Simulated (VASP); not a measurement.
# Ga2SnO2 (I4/mmm) in VASP: notebook

The runs below take Ga2SnO2 through single point, relaxation of cell and atoms, with PBE.

All numbers are computed with VASP 6.6.1; they aren't measurements. Logs are shortened: lines on timing, memory, paths and dates and some standing lists are left out, and cuts for length are marked.

### Step 1. The cell of the first run

It takes space group I4/mmm (No. 139, tetragonal). Conventional cell: a = 3.595 Å, b = 3.595 Å, c = 12.877 Å, α = 90.00°, β = 90.00°, γ = 90.00°. Ga (site symmetry 4mm) has 4 O at 2.03 Å within 2.7 Å. Within 4.5 Å of Sn (site symmetry 4/mmm) lie 10 Ga at 3.41 to 4.16 Å and 4 Sn at 3.59 Å and 8 O at 3.69 Å. Within 2.7 Å of O (site symmetry -4m2) lie 4 Ga at 2.03 Å and 4 O at 2.54 Å.

### Step 2. Single point, PBE

Input file INCAR:

```
PREC = Accurate
ENCUT = 520
EDIFF = 1E-7
ISMEAR = 0
SIGMA = 0.15
LREAL = False
LASPH = True
NELM = 80
ALGO = Normal
ISIF = 2
LWAVE = False
LCHARG = False
GGA = PE
NBANDS = 34
```

Input file KPOINTS:

```
regular mesh
0
Gamma
  5 5 5
```

Input file POSCAR:

```
Ga2SnO2
1.0
   -1.7973428332      1.7973428332      6.4386859310
    1.7973428332     -1.7973428332      6.4386859310
    1.7973428332      1.7973428332     -6.4386859310
Ga Sn O
2 1 2
Direct
    0.3232900917      0.3232900917      0.0000000000
    0.6767099083      0.6767099083      0.0000000000
    0.0000000000      0.0000000000      0.0000000000
    0.7500000000      0.2500000000      0.5000000000
    0.2500000000      0.7500000000      0.5000000000
```

Potentials or basis: VASP PAW PBE potentials, release 64 (Ga_d, Sn_d, O).

Started as:

```
> cat potpaw_PBE.64/Ga_d/POTCAR potpaw_PBE.64/Sn_d/POTCAR potpaw_PBE.64/O/POTCAR > POTCAR
> mpirun -np 1 vasp_std > vasp.out
```

OUTCAR:

```text
PREC = Accurate
   ENCUT = 520
   EDIFF = 1E-7
   ISMEAR = 0
   LREAL = False
   LASPH = True
   NELM = 80
   ISIF = 2
   GGA = PE

 ion  position               nearest neighbor table
   1  0.323  0.323  0.000-   4 2.03   5 2.03   5 2.03   4 2.03
   2  0.677  0.677  0.000-   5 2.03   4 2.03   4 2.03   5 2.03
   3  0.000  0.000  0.000-
   4  0.750  0.250  0.500-   1 2.03   2 2.03   1 2.03   2 2.03
   5  0.250  0.750  0.500-   1 2.03   2 2.03   1 2.03   2 2.03

  LATTYP: Found a body centered tetragonal cell.
 ALAT       =     3.5946856664
 C/A-ratio  =     3.5823359974

  Lattice vectors:

 A1 = (  -1.7973428332,   1.7973428332,   6.4386859310)
 A2 = (   1.7973428332,  -1.7973428332,   6.4386859310)
 A3 = (   1.7973428332,   1.7973428332,  -6.4386859310)

Analysis of symmetry for initial positions (statically):
=====================================================================
 Subroutine PRICEL returns:
 Original cell was already a primitive cell.

 Routine SETGRP: Setting up the symmetry group for a
 body centered tetragonal supercell.

 Subroutine GETGRP returns: Found 16 space group operations
 (whereof 16 operations were pure point group operations)
 out of a pool of 16 trial point group operations.

The static configuration has the point symmetry D_4h.

Analysis of symmetry for dynamics (positions and initial velocities):
=====================================================================
 Subroutine PRICEL returns:
 Original cell was already a primitive cell.

 Routine SETGRP: Setting up the symmetry group for a
 body centered tetragonal supercell.

 Subroutine GETGRP returns: Found 16 space group operations
 (whereof 16 operations were pure point group operations)
 out of a pool of 16 trial point group operations.

The dynamic configuration has the point symmetry D_4h.

 Subroutine INISYM returns: Found 16 space group operations
 (whereof 16 operations are pure point group operations),
 and found     1 'primitive' translations

----------------------------------------------------------------------------------------

                                     Primitive cell

  volume of cell :      83.1992

  direct lattice vectors                    reciprocal lattice vectors
    -1.797342833  1.797342833  6.438685931     0.000000000  0.278188441  0.077655597
     1.797342833 -1.797342833  6.438685931     0.278188441  0.000000000  0.077655597
     1.797342833  1.797342833 -6.438685931     0.278188441  0.278188441  0.000000000

  length of vectors
     6.922251009  6.922251009  6.922251009     0.288823822  0.288823822  0.393417866

  position of ions in fractional coordinates (direct lattice)
     0.323290092  0.323290092  0.000000000
     0.676709908  0.676709908  0.000000000
     0.000000000  0.000000000  0.000000000
     0.750000000  0.250000000  0.500000000
     0.250000000  0.750000000  0.500000000

  ion indices of the primitive-cell ions
   primitive index   ion index
                 1           1
                 2           2
                 3           3
                 4           4
                 5           5

----------------------------------------------------------------------------------------

 KPOINTS: regular mesh

Automatic generation of k-mesh.
 Grid dimensions read from file:
 generate k-points for:    5    5    5

 Generating k-lattice:

  Cartesian coordinates                     Fractional coordinates (reciprocal lattice)
     0.000000000  0.055637688  0.015531119     0.200000000  0.000000000 -0.000000000
     0.055637688  0.000000000  0.015531119     0.000000000  0.200000000 -0.000000000
     0.055637688  0.055637688  0.000000000     0.000000000  0.000000000  0.200000000

  Length of vectors
     0.057764764  0.057764764  0.078683573

  Shift w.r.t. Gamma in fractional coordinates (k-lattice)
     0.000000000  0.000000000  0.000000000

 Subroutine IBZKPT returns following result:
 ===========================================

 Found     18 irreducible k-points:

 Following reciprocal coordinates:
            Coordinates               Weight
  0.000000  0.000000  0.000000      1.000000
  0.200000 -0.000000  0.000000      8.000000
  0.400000 -0.000000  0.000000      8.000000
  0.200000  0.200000  0.000000      8.000000
  0.400000  0.200000  0.000000     16.000000
 -0.400000  0.200000 -0.000000     16.000000
[... 10 lines left out ...]
 -0.400000  0.400000  0.400000      4.000000
 -0.400000 -0.400000  0.400000      2.000000
   k-points           NKPTS =     18   k-points in BZ     NKDIM =     18   number of bands    NBANDS=     34
   number of dos      NEDOS =    301   number of ions     NIONS =      5
   total plane-waves  NPLWV = 157464
   dimension x,y,z NGX =    54 NGY =   54 NGZ =   54
   dimension x,y,z NGXF=   108 NGYF=  108 NGZF=  108
   ions per type =               2   1   2
   NGX,Y,Z   is equivalent  to a cutoff of  12.97, 12.97, 12.97 a.u.
   NGXF,Y,Z  is equivalent  to a cutoff of  25.94, 25.94, 25.94 a.u.
 SYSTEM =  unknown system
   PREC   = accura    normal or accurate (medium, high low for compatibility)
   ISTART =      0    job   : 0-new  1-cont  2-samecut
   ICHARG =      2    charge: 1-file 2-atom 10-const
   ISPIN  =      1    spin polarized calculation?
   LNONCOLLINEAR =      F non collinear calculations
   LSORBIT =      F    spin-orbit coupling
   LASPH  =      T    aspherical Exc in radial PAW
   ENCUT  =  520.0 eV  38.22 Ry    6.18 a.u.  12.87 12.87 12.87*2*pi/ulx,y,z
   NELM   =     80;   NELMIN=  2; NELMDL= -5     # of ELM steps
   EDIFF  = 0.1E-06   stopping-criterion for ELM
   LREAL  =      F    real-space projection
   EDIFFG = 0.1E-05   stopping-criterion for IOM
   NSW    =      0    number of steps for IOM
   IBRION =     -1    ionic relax: 0-MD 1-quasi-New 2-CG
   NFREE  =      0    steps in history (QN), initial steepest desc. (CG)
   ISIF   =      2    stress and relaxation
   ISYM   =      2    0-nonsym 1-usesym 2-fastsym
   POTIM  = 0.5000    time-step for ionic-motion
   TEBEG  =    0.0;   TEEND  =   0.0 temperature during run
   PSTRESS=    0.0 pullay stress
   NELECT =      52.0000    total number of electrons
   NUPDOWN=      -1.0000    fix difference up-down
   EMIN   =  10.00;   EMAX   =-10.00  energy-range for DOS
   EFERMI =   0.00;   METHOD = LEGACY
   ISMEAR =     0;   SIGMA  =   0.15  broadening in eV -4-tet -1-fermi 0-gaus
   EFERMI_NEDOS =   21; number of points for ismear=-14 and -15
   IALGO  =     38    algorithm
   IMIX   =      4    mixing-type and parameters
     AMIX     =   0.40;   BMIX     =  1.00
     AMIX_MAG =   1.60;   BMIX_MAG =  1.00
  volume/ion in A,a.u.               =      16.64       112.29
  Fermi-wavevector in a.u.,A,eV,Ry     =   1.399704  2.645057 26.656150  1.959172
  Thomas-Fermi vector in A             =   2.522737
   LORBIT       =      0    0 simple, 1 ext, 2 COOP (PROOUT), +10 PAW based schemes
   GGA     = PE    functional components
   LHFCALC =     F    Hartree Fock is set to
   AEXX    =    0.0000 exact exchange contribution
   IVDW    =     0    specifies the selected vdW correction
   LEPSILON=     F    determine dielectric tensor
   LRPA    =     F    only Hartree local field effects (RPA)
 non-spin polarized calculation
 Gauss-broadening in eV      SIGMA  =   0.15
  energy-cutoff  :      520.00
  volume of cell :       83.20
 maximum number of plane-waves:      2258
 NGX is ok and might be reduce to    54

 number of electron      52.0000012 magnetization

 Free energy of the ion-electron system (eV)
  ---------------------------------------------------
  ext. energy  EPLUGINS =         0.00000000
  ---------------------------------------------------
  free energy    TOTEN  =       -23.81012408 eV

  energy without entropy =      -23.78222788  energy(sigma->0) =      -23.79617598

 E-fermi :   5.4780     XC(G=0): -10.5282

 val. band max:        5.4697431271   @ k =  -0.4000   0.4000   0.0000
 cond. band min:       5.5500636029   @ k =  -0.2000   0.2000   0.2000
 fundamental gap:      0.0803204757
 Fermi energy:         5.4780444924

 k-point     1 :       0.0000    0.0000    0.0000
  band No.  band energies     occupation
      1     -16.0618      2.00000
      2     -16.0578      2.00000
      3     -16.0162      2.00000
      4     -16.0162      2.00000
      5     -15.9697      2.00000
      6     -14.7123      2.00000
[... 26 lines left out ...]
     33      13.7014      0.00000
     34      13.8514      0.00000

 k-point     2 :       0.2000   -0.0000    0.0000
  band No.  band energies     occupation
      1     -16.0594      2.00000
      2     -16.0331      2.00000
      3     -16.0252      2.00000
      4     -16.0155      2.00000
      5     -15.9771      2.00000
      6     -14.5084      2.00000
[... 26 lines left out ...]
     33      13.5150      0.00000
     34      13.9634      0.00000

 k-point     3 :       0.4000   -0.0000    0.0000
  band No.  band energies     occupation
      1     -16.0572      2.00000
      2     -16.0397      2.00000
      3     -16.0143      2.00000
      4     -15.9916      2.00000
      5     -15.9890      2.00000
      6     -13.9762      2.00000
[... 26 lines left out ...]
     33      13.3666      0.00000
     34      14.0425      0.00000
[... 482 lines left out ...]
 k-point    17 :      -0.4000    0.4000    0.4000
  band No.  band energies     occupation
      1     -16.0586      2.00000
      2     -16.0329      2.00000
      3     -16.0254      2.00000
      4     -16.0155      2.00000
      5     -15.9771      2.00000
      6     -14.5081      2.00000
[... 26 lines left out ...]
     33      12.7723      0.00000
     34      14.0308      0.00000

 k-point    18 :      -0.4000   -0.4000    0.4000
  band No.  band energies     occupation
      1     -16.0604      2.00000
      2     -16.0579      2.00000
      3     -16.0163      2.00000
      4     -16.0163      2.00000
      5     -15.9697      2.00000
      6     -14.7130      2.00000
[... 26 lines left out ...]
     33      11.8740      0.00000
     34      12.3352      0.00000

------------------------ aborting loop because EDIFF is reached ----------------------------------------

  FORCE on cell =-STRESS in cart. coord.  units (eV):
  Direction    XX          YY          ZZ          XY          YZ          ZX
  --------------------------------------------------------------------------------------
  -------------------------------------------------------------------------------------
  Total       -0.0692208     -0.0692208      0.3960732      0.0000000     -0.0000000      0.0000000
  in kB       -1.3329947     -1.3329947      7.6272323      0.0000000     -0.0000000      0.0000000
  external PRESSURE =       1.6537476 kB  Pullay stress =       0.0000000 kB

 VOLUME and BASIS-vectors are now :
 -----------------------------------------------------------------------------
  energy-cutoff  :      520.00
  volume of cell :       83.20
      direct lattice vectors                 reciprocal lattice vectors
    -1.797342833  1.797342833  6.438685931     0.000000000  0.278188441  0.077655597
     1.797342833 -1.797342833  6.438685931     0.278188441  0.000000000  0.077655597
     1.797342833  1.797342833 -6.438685931     0.278188441  0.278188441  0.000000000

 POSITION                                       TOTAL-FORCE (eV/Angst)
 -----------------------------------------------------------------------------------
      0.00000      0.00000      4.16313         0.000000      0.000000      0.050564
      0.00000      0.00000      8.71425         0.000000      0.000000     -0.050564
      0.00000      0.00000      0.00000        -0.000000     -0.000000     -0.000000
      0.00000      1.79734      3.21934        -0.000000     -0.000000     -0.000000
      1.79734      0.00000      3.21934        -0.000000     -0.000000     -0.000000
 -----------------------------------------------------------------------------------
    total drift:                               -0.000000      0.000000     -0.000000

  FREE ENERGIE OF THE ION-ELECTRON SYSTEM (eV)
  ---------------------------------------------------
  free  energy   TOTEN  =       -23.8101240763 eV

  energy  without entropy=      -23.7822278842  energy(sigma->0) =      -23.79617598
```

Run time: 6.2 min. Hardware: 1 thread of Intel Xeon 8259CL, shared host; peak memory 0.38 GiB.

Results:

- Free energy: -23.8101 eV
- Pressure: 0.2 GPa
- Largest force: 0.051 eV/Å
- Band gap on the k mesh: zero (bands 26 and 27 overlap by 1.86 eV)

Forces on the atoms (eV/Å):
```
Ga   0.000  0.000  0.051
Ga   0.000  0.000 -0.051
Sn   0.000  0.000  0.000
O    0.000  0.000  0.000
O    0.000  0.000  0.000
```

Levels at points of the mesh, in eV from the Fermi level:
| k point | band 24 | band 25 | band 26 | band 27 | band 28 | band 29 |
| --- | --- | --- | --- | --- | --- | --- |
| (0.00, 0.00, 0.00) | -2.33 | -0.81 | -0.48 | 2.57 | 2.88 | 2.88 |

Caveat: the k points lie up to 0.36 Å⁻¹ apart, too coarse for converged energies and pressures of a metal; spin-orbit coupling is left out, which moves the levels of the heavy elements.

(Continued in part 2 of 2.)

The gap in the log of VASP goes by the Fermi energy; the results here count the filled bands.